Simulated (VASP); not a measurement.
# SiSn2B2N2 (P-3m1) in VASP: single point with PBE

Aim: the single point of SiSn2B2N2 with PBE.

Program: VASP 6.6.1. These are calculated values, not measurements. Logs are shortened: lines on timing, memory, paths and dates and some standing lists are left out, and cuts for length are marked.

## Step 1: The cell of the first run

It takes space group P-3m1 (No. 164, trigonal). Conventional cell: a = 3.009 Å, b = 3.009 Å, c = 11.226 Å, α = 90.00°, β = 90.00°, γ = 120.00°. Si (site symmetry -3m) has 6 N at 1.97 Å within 2.6 Å. Sn (site symmetry 3m) has 1 N at 2.15 Å and 4 B at 2.43 to 3.15 Å and 6 Sn at 3.01 Å within 3.2 Å. Within 2.3 Å of B (site symmetry 3m) lie 3 B at 1.75 Å. Within 2.6 Å of N (site symmetry 3m) lie 3 Si at 1.97 Å and 1 Sn at 2.15 Å and 3 N at 2.54 Å.

The cell was generated, and may not be a known phase.

## Step 2: Single point, PBE

INCAR

```
SYSTEM = SiSn2B2N2
PREC     = Accurate       ! precision mode
ENCUT    = 600            ! plane-wave cutoff, eV
EDIFF    = 1E-6           ! SCF threshold, eV
ISMEAR   = 0              ! smearing method
SIGMA    = 0.15           ! smearing width, eV
LREAL    = .False.        ! projectors in reciprocal space
LASPH    = .True.         ! aspherical terms in the spheres
NELM     = 120            ! most SCF steps
ALGO     = Normal         ! electronic algorithm
ISIF     = 2              ! what is computed and relaxed
LWAVE    = .False.        ! write WAVECAR
LCHARG   = .False.        ! write CHGCAR
GGA      = PE             ! functional
NBANDS   = 33             ! bands
GGA_COMPAT= .False.
```

KPOINTS

```
regular mesh
0
Gamma
  4 4 2
  0 0 0
```

POSCAR

```
SiSn2B2N2
1.0
    3.0093403773      0.0000000000      0.0000000000
   -1.5046701887      2.6061652154      0.0000000000
    0.0000000000      0.0000000000     11.2257260759
Si Sn B N
1 2 2 2
Direct
    0.0000000000      0.0000000000      0.5000000000
    0.3333333333      0.6666666667      0.2253554127
    0.6666666667      0.3333333333      0.7746445873
    0.3333333333      0.6666666667      1.0086743545
    0.6666666667      0.3333333333     -0.0086743545
    0.3333333333      0.6666666667      0.4172585999
    0.6666666667      0.3333333333      0.5827414001
```

Potentials or basis: VASP PAW PBE potentials, release 64 (Si, Sn_d, B, N).

The run is started by

```bash
cat potpaw_PBE.64/Si/POTCAR potpaw_PBE.64/Sn_d/POTCAR potpaw_PBE.64/B/POTCAR potpaw_PBE.64/N/POTCAR > POTCAR
mpirun -np 1 vasp_std > vasp.out
```

OUTCAR:

```text
SYSTEM = SiSn2B2N2
   PREC = Accurate
   ENCUT = 600
   EDIFF = 1E-6
   ISMEAR = 0
   LREAL = .False.
   LASPH = .True.
   NELM = 120
   ISIF = 2
   GGA = PE

 ion  position               nearest neighbor table
   1  0.000  0.000  0.500-   6 1.97   7 1.97   7 1.97   6 1.97   7 1.97   6 1.97
   2  0.333  0.667  0.225-   6 2.15   4 2.43
   3  0.667  0.333  0.775-   7 2.15   5 2.43
   4  0.333  0.667  0.009-   5 1.75   5 1.75   5 1.75   2 2.43
   5  0.667  0.333  0.991-   4 1.75   4 1.75   4 1.75   3 2.43
   6  0.333  0.667  0.417-   1 1.97   1 1.97   1 1.97   2 2.15
   7  0.667  0.333  0.583-   1 1.97   1 1.97   1 1.97   3 2.15

  LATTYP: Found a hexagonal cell.
 ALAT       =     3.0093403773
 C/A-ratio  =     3.7302945724

  Lattice vectors:

 A1 = (   3.0093403773,   0.0000000000,   0.0000000000)
 A2 = (  -1.5046701887,   2.6061652154,   0.0000000000)
 A3 = (   0.0000000000,   0.0000000000,  11.2257260759)

Analysis of symmetry for initial positions (statically):
=====================================================================
 Subroutine PRICEL returns:
 Original cell was already a primitive cell.

 Routine SETGRP: Setting up the symmetry group for a
 hexagonal supercell.

 Subroutine GETGRP returns: Found 12 space group operations
 (whereof 12 operations were pure point group operations)
 out of a pool of 24 trial point group operations.

The static configuration has the point symmetry D_3d.

Analysis of symmetry for dynamics (positions and initial velocities):
=====================================================================
 Subroutine PRICEL returns:
 Original cell was already a primitive cell.

 Routine SETGRP: Setting up the symmetry group for a
 hexagonal supercell.

 Subroutine GETGRP returns: Found 12 space group operations
 (whereof 12 operations were pure point group operations)
 out of a pool of 24 trial point group operations.

The dynamic configuration has the point symmetry D_3d.

 Subroutine INISYM returns: Found 12 space group operations
 (whereof 12 operations are pure point group operations),
 and found     1 'primitive' translations

----------------------------------------------------------------------------------------

                                     Primitive cell

  volume of cell :      88.0416

  direct lattice vectors                    reciprocal lattice vectors
     3.009340377  0.000000000  0.000000000     0.332298735  0.191852764  0.000000000
    -1.504670189  2.606165215  0.000000000     0.000000000  0.383705528  0.000000000
     0.000000000  0.000000000 11.225726076     0.000000000  0.000000000  0.089081098

  length of vectors
     3.009340377  3.009340377 11.225726076     0.383705528  0.383705528  0.089081098

  position of ions in fractional coordinates (direct lattice)
     0.000000000  0.000000000  0.500000000
     0.333333333  0.666666667  0.225355413
     0.666666667  0.333333333  0.774644587
     0.333333333  0.666666667  0.008674355
     0.666666667  0.333333333  0.991325645
     0.333333333  0.666666667  0.417258600
     0.666666667  0.333333333  0.582741400

  ion indices of the primitive-cell ions
   primitive index   ion index
                 1           1
                 2           2
                 3           3
                 4           4
                 5           5
                 6           6
                 7           7

----------------------------------------------------------------------------------------

 KPOINTS: regular mesh

Automatic generation of k-mesh.
 Grid dimensions read from file:
 generate k-points for:    4    4    2

 Generating k-lattice:

  Cartesian coordinates                     Fractional coordinates (reciprocal lattice)
     0.083074684  0.047963191  0.000000000     0.250000000 -0.000000000  0.000000000
     0.000000000  0.095926382  0.000000000     0.000000000  0.250000000  0.000000000
     0.000000000  0.000000000  0.044540549     0.000000000  0.000000000  0.500000000

  Length of vectors
     0.095926382  0.095926382  0.044540549

  Shift w.r.t. Gamma in fractional coordinates (k-lattice)
     0.000000000  0.000000000  0.000000000

 Subroutine IBZKPT returns following result:
 ===========================================

 Found      8 irreducible k-points:

 Following reciprocal coordinates:
            Coordinates               Weight
  0.000000  0.000000  0.000000      1.000000
  0.250000 -0.000000  0.000000      6.000000
  0.500000 -0.000000  0.000000      3.000000
  0.250000  0.250000  0.000000      6.000000
  0.000000  0.000000  0.500000      1.000000
  0.250000 -0.000000  0.500000      6.000000
  0.500000 -0.000000  0.500000      3.000000
  0.250000  0.250000  0.500000      6.000000
   k-points           NKPTS =      8   k-points in BZ     NKDIM =      8   number of bands    NBANDS=     33
   number of dos      NEDOS =    301   number of ions     NIONS =      7
   total plane-waves  NPLWV =  51840
   dimension x,y,z NGX =    24 NGY =   24 NGZ =   90
   dimension x,y,z NGXF=    48 NGYF=   48 NGZF=  180
   ions per type =               1   2   2   2
   NGX,Y,Z   is equivalent  to a cutoff of  13.26, 13.26, 13.33 a.u.
   NGXF,Y,Z  is equivalent  to a cutoff of  26.52, 26.52, 26.66 a.u.
 SYSTEM =  SiSn2B2N2
   PREC   = accura    normal or accurate (medium, high low for compatibility)
   ISTART =      0    job   : 0-new  1-cont  2-samecut
   ICHARG =      2    charge: 1-file 2-atom 10-const
   ISPIN  =      1    spin polarized calculation?
   LNONCOLLINEAR =      F non collinear calculations
   LSORBIT =      F    spin-orbit coupling
   LASPH  =      T    aspherical Exc in radial PAW
   ENCUT  =  600.0 eV  44.10 Ry    6.64 a.u.   6.01  6.01 22.42*2*pi/ulx,y,z
   NELM   =    120;   NELMIN=  2; NELMDL= -5     # of ELM steps
   EDIFF  = 0.1E-05   stopping-criterion for ELM
   LREAL  =      F    real-space projection
[... 7 lines left out ...]
   TEBEG  =    0.0;   TEEND  =   0.0 temperature during run
   PSTRESS=    0.0 pullay stress
   NELECT =      48.0000    total number of electrons
   NUPDOWN=      -1.0000    fix difference up-down
   EMIN   =  10.00;   EMAX   =-10.00  energy-range for DOS
   EFERMI =   0.00;   METHOD = LEGACY
   ISMEAR =     0;   SIGMA  =   0.15  broadening in eV -4-tet -1-fermi 0-gaus
   EFERMI_NEDOS =   21; number of points for ismear=-14 and -15
   IALGO  =     38    algorithm
   IMIX   =      4    mixing-type and parameters
     AMIX     =   0.40;   BMIX     =  1.00
     AMIX_MAG =   1.60;   BMIX_MAG =  1.00
  volume/ion in A,a.u.               =      12.58        84.88
  Fermi-wavevector in a.u.,A,eV,Ry     =   1.337394  2.527308 24.335686  1.788622
  Thomas-Fermi vector in A             =   2.465946
   LORBIT       =      0    0 simple, 1 ext, 2 COOP (PROOUT), +10 PAW based schemes
   GGA     = PE    functional components
   LHFCALC =     F    Hartree Fock is set to
   AEXX    =    0.0000 exact exchange contribution
   IVDW    =     0    specifies the selected vdW correction
   LEPSILON=     F    determine dielectric tensor
   LRPA    =     F    only Hartree local field effects (RPA)
 non-spin polarized calculation
 Gauss-broadening in eV      SIGMA  =   0.15
  energy-cutoff  :      600.00
  volume of cell :       88.04
 maximum number of plane-waves:      2952
   NGX = 13   NGY = 13   NGZ = 45

 number of electron      48.0000011 magnetization

 Free energy of the ion-electron system (eV)
  ---------------------------------------------------
  ext. energy  EPLUGINS =         0.00000000
  ---------------------------------------------------
  free energy    TOTEN  =       -41.81682989 eV

  energy without entropy =      -41.76976164  energy(sigma->0) =      -41.79329577

 E-fermi :   8.2096     XC(G=0): -11.3888

 val. band max:        8.0951916513   @ k =   0.2500   0.2500   0.5000
 cond. band min:       8.2226047020   @ k =   0.2500  -0.0000   0.0000
 fundamental gap:      0.1274130507
 Fermi energy:         8.2096262675

 k-point     1 :       0.0000    0.0000    0.0000
  band No.  band energies     occupation
      1     -13.2882      2.00000
      2     -13.2882      2.00000
      3     -13.2882      2.00000
      4     -13.2882      2.00000
      5     -13.2744      2.00000
      6     -13.2626      2.00000
[... 25 lines left out ...]
     32      17.1118      0.00000
     33      17.7072      0.00000

 k-point     2 :       0.2500   -0.0000    0.0000
  band No.  band energies     occupation
      1     -13.3622      2.00000
      2     -13.3616      2.00000
      3     -13.1175      2.00000
      4     -13.1098      2.00000
      5     -13.1020      2.00000
      6     -13.1020      2.00000
[... 25 lines left out ...]
     32      15.9816      0.00000
     33      16.2239      0.00000

 k-point     3 :       0.5000   -0.0000    0.0000
  band No.  band energies     occupation
      1     -13.4395      2.00000
      2     -13.4394      2.00000
      3     -13.1173      2.00000
      4     -13.1164      2.00000
      5     -12.9635      2.00000
      6     -12.9608      2.00000
[... 25 lines left out ...]
     32      14.9862      0.00000
     33      15.9395      0.00000

 k-point     4 :       0.2500    0.2500    0.0000
  band No.  band energies     occupation
      1     -13.2628      2.00000
      2     -13.2627      2.00000
      3     -13.1119      2.00000
      4     -13.1109      2.00000
      5     -13.0775      2.00000
      6     -13.0767      2.00000
[... 25 lines left out ...]
     32      15.9008      0.00000
     33      17.3973      0.00000

 k-point     5 :       0.0000    0.0000    0.5000
  band No.  band energies     occupation
      1     -13.2882      2.00000
      2     -13.2882      2.00000
      3     -13.2882      2.00000
      4     -13.2882      2.00000
      5     -13.2719      2.00000
      6     -13.2651      2.00000
[... 25 lines left out ...]
     32      17.0630      0.00000
     33      17.6856      0.00000

 k-point     6 :       0.2500   -0.0000    0.5000
  band No.  band energies     occupation
      1     -13.3621      2.00000
      2     -13.3617      2.00000
      3     -13.1158      2.00000
      4     -13.1116      2.00000
      5     -13.1020      2.00000
      6     -13.1020      2.00000
[... 25 lines left out ...]
     32      16.0047      0.00000
     33      16.1184      0.00000

 k-point     7 :       0.5000   -0.0000    0.5000
  band No.  band energies     occupation
      1     -13.4395      2.00000
      2     -13.4394      2.00000
      3     -13.1171      2.00000
      4     -13.1166      2.00000
      5     -12.9626      2.00000
      6     -12.9617      2.00000
[... 25 lines left out ...]
     32      15.1785      0.00000
     33      15.5139      0.00000

 k-point     8 :       0.2500    0.2500    0.5000
  band No.  band energies     occupation
      1     -13.2628      2.00000
      2     -13.2627      2.00000
      3     -13.1117      2.00000
      4     -13.1111      2.00000
      5     -13.0773      2.00000
      6     -13.0770      2.00000
[... 25 lines left out ...]
     32      15.7193      0.00000
     33      17.5057      0.00000

------------------------ aborting loop because EDIFF is reached ----------------------------------------

  FORCE on cell =-STRESS in cart. coord.  units (eV):
  Direction    XX          YY          ZZ          XY          YZ          ZX
  --------------------------------------------------------------------------------------
  -------------------------------------------------------------------------------------
  Total        0.1796665      0.1796665     -0.2033967     -0.0000000      0.0000000      0.0000000
  in kB        3.2695643      3.2695643     -3.7014065     -0.0000000      0.0000000      0.0000000
  external PRESSURE =       0.9459074 kB  Pullay stress =       0.0000000 kB

 VOLUME and BASIS-vectors are now :
 -----------------------------------------------------------------------------
  energy-cutoff  :      600.00
  volume of cell :       88.04
      direct lattice vectors                 reciprocal lattice vectors
     3.009340377  0.000000000  0.000000000     0.332298735  0.191852764  0.000000000
    -1.504670189  2.606165215  0.000000000     0.000000000  0.383705528  0.000000000
     0.000000000  0.000000000 11.225726076     0.000000000  0.000000000  0.089081098

 POSITION                                       TOTAL-FORCE (eV/Angst)
 -----------------------------------------------------------------------------------
      0.00000      0.00000      5.61286        -0.000000      0.000000      0.000000
     -0.00000      1.73744      2.52978         0.000000      0.000000     -0.000823
      1.50467      0.86872      8.69595        -0.000000     -0.000000      0.000823
     -0.00000      1.73744      0.09738        -0.000000     -0.000000      0.006337
      1.50467      0.86872     11.12835        -0.000000      0.000000     -0.006337
     -0.00000      1.73744      4.68403         0.000000      0.000000      0.015919
      1.50467      0.86872      6.54170         0.000000     -0.000000     -0.015919
 -----------------------------------------------------------------------------------
    total drift:                                0.000000      0.000000     -0.000000

  FREE ENERGIE OF THE ION-ELECTRON SYSTEM (eV)
  ---------------------------------------------------
  free  energy   TOTEN  =       -41.8168298895 eV

  energy  without entropy=      -41.7697616424  energy(sigma->0) =      -41.79329577
```

It took 62 s on 1 thread of Intel Xeon (Emerald Rapids), shared host; peak memory 0.23 GiB.

What came out:

| Property | Result |
| --- | --- |
| Free energy | -41.8168 eV |
| Pressure | 0.1 GPa |
| Largest force | 0.016 eV/Å |
| Band gap on the k mesh | zero (bands 24 and 25 overlap by 2.46 eV) |

Forces on the atoms (eV/Å):
```
Si   0.000  0.000  0.000
Sn   0.000  0.000 -0.001
Sn   0.000  0.000  0.001
B    0.000  0.000  0.006
B    0.000  0.000 -0.006
N    0.000  0.000  0.016
N    0.000  0.000 -0.016
```

Levels at points of the mesh, in eV from the Fermi level:
| k point | band 22 | band 23 | band 24 | band 25 | band 26 | band 27 |
| --- | --- | --- | --- | --- | --- | --- |
| (0.00, 0.00, 0.00) | 0.35 | 1.50 | 1.50 | 2.33 | 5.07 | 5.53 |
| (0.50, 0.00, 0.00) | -1.73 | -1.15 | -1.03 | -0.96 | 2.14 | 2.86 |
| (0.00, 0.00, 0.50) | -0.98 | 1.50 | 1.50 | 3.76 | 4.06 | 5.22 |
| (0.50, 0.00, 0.50) | -2.61 | -1.14 | -1.09 | -0.90 | 1.99 | 3.22 |

Caveat: the k points lie up to 0.60 Å⁻¹ apart, too coarse for converged energies and pressures of a metal; spin-orbit coupling is left out, which moves the levels of the heavy elements.

The gap in the log of VASP goes by the Fermi energy; the results here count the filled bands.